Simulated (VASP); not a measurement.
# NaOs2 (P-3m1) in VASP: a series of runs

The runs below take NaOs2 through single point, relaxation of cell and atoms, with PBE.

Program: VASP 6.6.1. These are calculated values, not measurements. Logs are shortened: lines on timing, memory, paths and dates and some standing lists are left out, and cuts for length are marked.

## (1) The cell of the first run

It takes space group P-3m1 (No. 164, trigonal). Conventional cell: a = 2.757 Å, b = 2.757 Å, c = 7.586 Å, α = 90.00°, β = 90.00°, γ = 120.00°. Na (site symmetry -3m) has 6 Na at 2.76 Å and 6 Os at 3.19 Å within 3.6 Å. Os (site symmetry 3m) has 9 Os at 2.60 to 2.76 Å and 3 Na at 3.19 Å within 3.4 Å.

The cell was generated, and may not be a known phase.

## (2) Single point, PBE, collinear spin

Input file INCAR:

```
SYSTEM = NaOs2
  PREC = Accurate
  ENCUT = 600
  EDIFF = 1E-6
  ISMEAR = 0
  SIGMA = 0.1
  LREAL = .False.
  LASPH = .True.
  NELM = 200
  ALGO = Normal
  ISIF = 2
  LWAVE = .False.
  LCHARG = .False.
  ISPIN = 2
  MAGMOM = 0 1 1
  LORBIT = 11
  LMAXMIX = 4
  GGA = PE
  NBANDS = 22
  GGA_COMPAT = .False.
```

Input file KPOINTS:

```
Automatic mesh
0
Gamma
  6 6 2
  0 0 0
```

Input file POSCAR:

```
NaOs2
1.0
    2.7571619154      0.0000000000      0.0000000000
   -1.3785809577      2.3877722610      0.0000000000
    0.0000000000      0.0000000000      7.5864470810
Na Os
1 2
Direct
    0.0000000000      0.0000000000      0.5000000000
    0.3333333333      0.6666666667      0.8645955836
    0.6666666667      0.3333333333      0.1354044164
```

Potentials or basis: VASP PAW PBE potentials, release 64 (Na_pv, Os).

Run with:

```bash
$ cat potpaw_PBE.64/Na_pv/POTCAR potpaw_PBE.64/Os/POTCAR > POTCAR
$ mpirun -np 1 vasp_std > vasp.out
```

OUTCAR:

```text
SYSTEM = NaOs2
   PREC = Accurate
   ENCUT = 600
   EDIFF = 1E-6
   ISMEAR = 0
   LREAL = .False.
   LASPH = .True.
   NELM = 200
   ISIF = 2
   ISPIN = 2
   LORBIT = 11
   GGA = PE

 ion  position               nearest neighbor table
   1  0.000  0.000  0.500-
   2  0.333  0.667  0.865-   3 2.60   3 2.60   3 2.60
   3  0.667  0.333  0.135-   2 2.60   2 2.60   2 2.60

  LATTYP: Found a hexagonal cell.
 ALAT       =     2.7571619154
 C/A-ratio  =     2.7515420979

  Lattice vectors:

 A1 = (   2.7571619154,   0.0000000000,   0.0000000000)
 A2 = (  -1.3785809577,   2.3877722610,   0.0000000000)
 A3 = (   0.0000000000,   0.0000000000,   7.5864470810)

Analysis of symmetry for initial positions (statically):
=====================================================================
 Subroutine PRICEL returns:
 Original cell was already a primitive cell.

 Routine SETGRP: Setting up the symmetry group for a
 hexagonal supercell.

 Subroutine GETGRP returns: Found 12 space group operations
 (whereof 12 operations were pure point group operations)
 out of a pool of 24 trial point group operations.

The static configuration has the point symmetry D_3d.

Analysis of symmetry for dynamics (positions and initial velocities):
=====================================================================
 Subroutine PRICEL returns:
 Original cell was already a primitive cell.

 Routine SETGRP: Setting up the symmetry group for a
 hexagonal supercell.

 Subroutine GETGRP returns: Found 12 space group operations
 (whereof 12 operations were pure point group operations)
 out of a pool of 24 trial point group operations.

The dynamic configuration has the point symmetry D_3d.

Analysis of structural, dynamic, and magnetic symmetry:
=====================================================================
 Subroutine PRICEL returns:
 Original cell was already a primitive cell.

 Routine SETGRP: Setting up the symmetry group for a
 hexagonal supercell.

 Subroutine GETGRP returns: Found 12 space group operations
 (whereof 12 operations were pure point group operations)
 out of a pool of 24 trial point group operations.

The overall configuration has the point symmetry D_3d.

 Subroutine INISYM returns: Found 12 space group operations
 (whereof 12 operations are pure point group operations),
 and found     1 'primitive' translations

----------------------------------------------------------------------------------------

                                     Primitive cell

  volume of cell :      49.9452

  direct lattice vectors                    reciprocal lattice vectors
     2.757161915  0.000000000  0.000000000     0.362691793  0.209400205  0.000000000
    -1.378580958  2.387772261  0.000000000     0.000000000  0.418800409  0.000000000
     0.000000000  0.000000000  7.586447081     0.000000000  0.000000000  0.131814008

  length of vectors
     2.757161915  2.757161915  7.586447081     0.418800409  0.418800409  0.131814008

  position of ions in fractional coordinates (direct lattice)
     0.000000000  0.000000000  0.500000000
     0.333333333  0.666666667  0.864595584
     0.666666667  0.333333333  0.135404416

  ion indices of the primitive-cell ions
   primitive index   ion index
                 1           1
                 2           2
                 3           3

----------------------------------------------------------------------------------------

 KPOINTS: Automatic mesh

Automatic generation of k-mesh.
 Grid dimensions read from file:
 generate k-points for:    6    6    2

 Generating k-lattice:

  Cartesian coordinates                     Fractional coordinates (reciprocal lattice)
     0.060448632  0.034900034  0.000000000     0.166666667  0.000000000  0.000000000
     0.000000000  0.069800068  0.000000000     0.000000000  0.166666667  0.000000000
     0.000000000  0.000000000  0.065907004     0.000000000  0.000000000  0.500000000

  Length of vectors
     0.069800068  0.069800068  0.065907004

  Shift w.r.t. Gamma in fractional coordinates (k-lattice)
     0.000000000  0.000000000  0.000000000

 Subroutine IBZKPT returns following result:
 ===========================================

 Found     14 irreducible k-points:

 Following reciprocal coordinates:
            Coordinates               Weight
  0.000000  0.000000  0.000000      1.000000
  0.166667 -0.000000  0.000000      6.000000
  0.333333 -0.000000  0.000000      6.000000
  0.500000  0.000000  0.000000      3.000000
  0.166667  0.166667  0.000000      6.000000
  0.333333  0.166667  0.000000     12.000000
  0.333333  0.333333  0.000000      2.000000
  0.000000  0.000000  0.500000      1.000000
  0.166667 -0.000000  0.500000      6.000000
  0.333333 -0.000000  0.500000      6.000000
  0.500000  0.000000  0.500000      3.000000
  0.166667  0.166667  0.500000      6.000000
  0.333333  0.166667  0.500000     12.000000
  0.333333  0.333333  0.500000      2.000000
   k-points           NKPTS =     14   k-points in BZ     NKDIM =     14   number of bands    NBANDS=     22
   number of dos      NEDOS =    301   number of ions     NIONS =      3
   total plane-waves  NPLWV =  36864
   dimension x,y,z NGX =    24 NGY =   24 NGZ =   64
   dimension x,y,z NGXF=    48 NGYF=   48 NGZF=  128
   ions per type =               1   2
   NGX,Y,Z   is equivalent  to a cutoff of  14.47, 14.47, 14.02 a.u.
   NGXF,Y,Z  is equivalent  to a cutoff of  28.94, 28.94, 28.05 a.u.
 SYSTEM =  NaOs2
   PREC   = accura    normal or accurate (medium, high low for compatibility)
   ISTART =      0    job   : 0-new  1-cont  2-samecut
   ICHARG =      2    charge: 1-file 2-atom 10-const
   ISPIN  =      2    spin polarized calculation?
   LNONCOLLINEAR =      F non collinear calculations
   LSORBIT =      F    spin-orbit coupling
   LASPH  =      T    aspherical Exc in radial PAW
   ENCUT  =  600.0 eV  44.10 Ry    6.64 a.u.   5.51  5.51 15.15*2*pi/ulx,y,z
   NELM   =    200;   NELMIN=  2; NELMDL= -5     # of ELM steps
   EDIFF  = 0.1E-05   stopping-criterion for ELM
   LREAL  =      F    real-space projection
   EDIFFG = 0.1E-04   stopping-criterion for IOM
   NSW    =      0    number of steps for IOM
   IBRION =     -1    ionic relax: 0-MD 1-quasi-New 2-CG
   NFREE  =      0    steps in history (QN), initial steepest desc. (CG)
   ISIF   =      2    stress and relaxation
   ISYM   =      2    0-nonsym 1-usesym 2-fastsym
   POTIM  = 0.5000    time-step for ionic-motion
   TEBEG  =    0.0;   TEEND  =   0.0 temperature during run
   PSTRESS=    0.0 pullay stress
   NELECT =      23.0000    total number of electrons
   NUPDOWN=      -1.0000    fix difference up-down
   EMIN   =  10.00;   EMAX   =-10.00  energy-range for DOS
   EFERMI =   0.00;   METHOD = LEGACY
   ISMEAR =     0;   SIGMA  =   0.10  broadening in eV -4-tet -1-fermi 0-gaus
   EFERMI_NEDOS =   21; number of points for ismear=-14 and -15
   IALGO  =     38    algorithm
   IMIX   =      4    mixing-type and parameters
     AMIX     =   0.40;   BMIX     =  1.00
     AMIX_MAG =   1.60;   BMIX_MAG =  1.00
  volume/ion in A,a.u.               =      16.65       112.35
  Fermi-wavevector in a.u.,A,eV,Ry     =   1.264211  2.389012 21.745233  1.598230
  Thomas-Fermi vector in A             =   2.397528
   LORBIT       =     11    0 simple, 1 ext, 2 COOP (PROOUT), +10 PAW based schemes
   GGA     = PE    functional components
   LHFCALC =     F    Hartree Fock is set to
   AEXX    =    0.0000 exact exchange contribution
   IVDW    =     0    specifies the selected vdW correction
   LEPSILON=     F    determine dielectric tensor
   LRPA    =     F    only Hartree local field effects (RPA)
 spin polarized calculation
 Gauss-broadening in eV      SIGMA  =   0.10
  energy-cutoff  :      600.00
  volume of cell :       49.95
 maximum number of plane-waves:      1699
 NGX is ok and might be reduce to    24

 number of electron      22.9999998 magnetization       0.0013202

 number of electron      22.9999998 magnetization      -0.0004316

 Free energy of the ion-electron system (eV)
  ---------------------------------------------------
  ext. energy  EPLUGINS =         0.00000000
  ---------------------------------------------------
  free energy    TOTEN  =       -22.04463173 eV

  energy without entropy =      -22.03132171  energy(sigma->0) =      -22.03797672

 E-fermi :   6.0285     XC(G=0): -11.5844

 val. band max:        5.9085532024   @ k =   0.3333   0.1667   0.0000
 cond. band min:       6.0285560879   @ k =   0.1667   0.1667   0.5000
 fundamental gap:      0.1200028855
 Fermi energy:         6.0284984811

 spin component 1

 k-point     1 :       0.0000    0.0000    0.0000
  band No.  band energies     occupation
      1     -18.6445      1.00000
      2     -18.5931      1.00000
      3     -18.5931      1.00000
      4      -3.4006      1.00000
      5      -1.3759      1.00000
      6       2.1373      1.00000
[... 14 lines left out ...]
     21      23.3140      0.00000
     22      24.2872      0.00000

 k-point     2 :       0.1667   -0.0000    0.0000
  band No.  band energies     occupation
      1     -18.7073      1.00000
      2     -18.6235      1.00000
      3     -18.6168      1.00000
      4      -2.3965      1.00000
      5      -0.3966      1.00000
      6       1.8975      1.00000
[... 14 lines left out ...]
     21      21.8812      0.00000
     22      23.2065      0.00000

 k-point     3 :       0.3333   -0.0000    0.0000
  band No.  band energies     occupation
      1     -18.9285      1.00000
      2     -18.6640      1.00000
      3     -18.5814      1.00000
      4      -0.8085      1.00000
      5       0.0201      1.00000
      6       0.7145      1.00000
[... 14 lines left out ...]
     21      18.5008      0.00000
     22      20.7879      0.00000
[... 226 lines left out ...]
 k-point    13 :       0.3333    0.1667    0.5000
  band No.  band energies     occupation
      1     -18.9780      1.00000
      2     -18.7470      1.00000
      3     -18.5604      1.00000
      4      -0.0161      1.00000
      5       0.4191      1.00000
      6       0.7535      1.00000
[... 14 lines left out ...]
     21      17.3626      0.00000
     22      18.4837      0.00000

 k-point    14 :       0.3333    0.3333    0.5000
  band No.  band energies     occupation
      1     -18.8959      1.00000
      2     -18.8959      1.00000
      3     -18.5500      1.00000
      4       0.5259      1.00000
      5       1.1988      1.00000
      6       1.1988      1.00000
[... 14 lines left out ...]
     21      16.6012      0.00000
     22      18.0861      0.00000
 Fermi energy:         6.0284984811

 spin component 2

 k-point     1 :       0.0000    0.0000    0.0000
  band No.  band energies     occupation
      1     -18.6446      1.00000
      2     -18.5932      1.00000
      3     -18.5932      1.00000
      4      -3.4007      1.00000
      5      -1.3759      1.00000
      6       2.1372      1.00000
[... 14 lines left out ...]
     21      23.3138      0.00000
     22      24.2871      0.00000

 k-point     2 :       0.1667   -0.0000    0.0000
  band No.  band energies     occupation
      1     -18.7073      1.00000
      2     -18.6235      1.00000
      3     -18.6169      1.00000
      4      -2.3966      1.00000
      5      -0.3967      1.00000
      6       1.8975      1.00000
[... 14 lines left out ...]
     21      21.8811      0.00000
     22      23.1814      0.00000

 k-point     3 :       0.3333   -0.0000    0.0000
  band No.  band energies     occupation
      1     -18.9285      1.00000
      2     -18.6640      1.00000
      3     -18.5814      1.00000
      4      -0.8086      1.00000
      5       0.0200      1.00000
      6       0.7145      1.00000
[... 14 lines left out ...]
     21      18.5007      0.00000
     22      20.7924      0.00000
[... 226 lines left out ...]
 k-point    13 :       0.3333    0.1667    0.5000
  band No.  band energies     occupation
      1     -18.9781      1.00000
      2     -18.7471      1.00000
      3     -18.5604      1.00000
      4      -0.0161      1.00000
      5       0.4191      1.00000
      6       0.7534      1.00000
[... 14 lines left out ...]
     21      17.3625      0.00000
     22      18.4836      0.00000

 k-point    14 :       0.3333    0.3333    0.5000
  band No.  band energies     occupation
      1     -18.8960      1.00000
      2     -18.8960      1.00000
      3     -18.5500      1.00000
      4       0.5259      1.00000
      5       1.1987      1.00000
      6       1.1987      1.00000
[... 14 lines left out ...]
     21      16.6011      0.00000
     22      18.0860      0.00000

------------------------ aborting loop because EDIFF is reached ----------------------------------------

  FORCE on cell =-STRESS in cart. coord.  units (eV):
  Direction    XX          YY          ZZ          XY          YZ          ZX
  --------------------------------------------------------------------------------------
  -------------------------------------------------------------------------------------
  Total        0.1017415      0.1017415     -0.2992283      0.0000000      0.0000000      0.0000000
  in kB        3.2637359      3.2637359     -9.5988584      0.0000000      0.0000000      0.0000000
  external PRESSURE =      -1.0237955 kB  Pullay stress =       0.0000000 kB

 VOLUME and BASIS-vectors are now :
 -----------------------------------------------------------------------------
  energy-cutoff  :      600.00
  volume of cell :       49.95
      direct lattice vectors                 reciprocal lattice vectors
     2.757161915  0.000000000  0.000000000     0.362691793  0.209400205  0.000000000
    -1.378580958  2.387772261  0.000000000     0.000000000  0.418800409  0.000000000
     0.000000000  0.000000000  7.586447081     0.000000000  0.000000000  0.131814008

 POSITION                                       TOTAL-FORCE (eV/Angst)
 -----------------------------------------------------------------------------------
      0.00000      0.00000      3.79322         0.000000      0.000000      0.000000
     -0.00000      1.59185      6.55921         0.000000      0.000000      0.103191
      1.37858      0.79592      1.02724        -0.000000     -0.000000     -0.103191
 -----------------------------------------------------------------------------------
    total drift:                                0.000000      0.000000     -0.000000

  FREE ENERGIE OF THE ION-ELECTRON SYSTEM (eV)
  ---------------------------------------------------
  free  energy   TOTEN  =       -22.0446317263 eV

  energy  without entropy=      -22.0313217131  energy(sigma->0) =      -22.03797672

 total charge

# of ion       s       p       d       tot
------------------------------------------
    1        0.132   6.008   0.000   6.140
    2        0.651   0.644   5.969   7.263
    3        0.651   0.644   5.969   7.263
--------------------------------------------------
tot          1.433   7.296  11.938  20.667

 magnetization (x)

# of ion       s       p       d       tot
------------------------------------------
    1       -0.000  -0.000   0.000  -0.000
    2        0.000  -0.000  -0.000  -0.000
    3        0.000  -0.000  -0.000  -0.000
--------------------------------------------------
tot         -0.000  -0.000  -0.000  -0.000
```

Wall time 34 s (1 thread of Intel Xeon 8481C, shared host); peak memory 0.22 GiB.

What came out:

* Free energy: -22.0446 eV
* Pressure: -0.1 GPa
* Largest force: 0.103 eV/Å
* Net moment: 0.00 μB per cell
* Valence electrons inside the program's atomic spheres: Na 6.14; Os 7.26

Forces on the atoms (eV/Å):
```
Na   0.000  0.000  0.000
Os   0.000  0.000  0.103
Os   0.000  0.000 -0.103
```

Caveat: the k points lie up to 0.44 Å⁻¹ apart; spin-orbit coupling is left out, which moves the levels of the heavy elements.

(Part 1 of 3 ends here.)
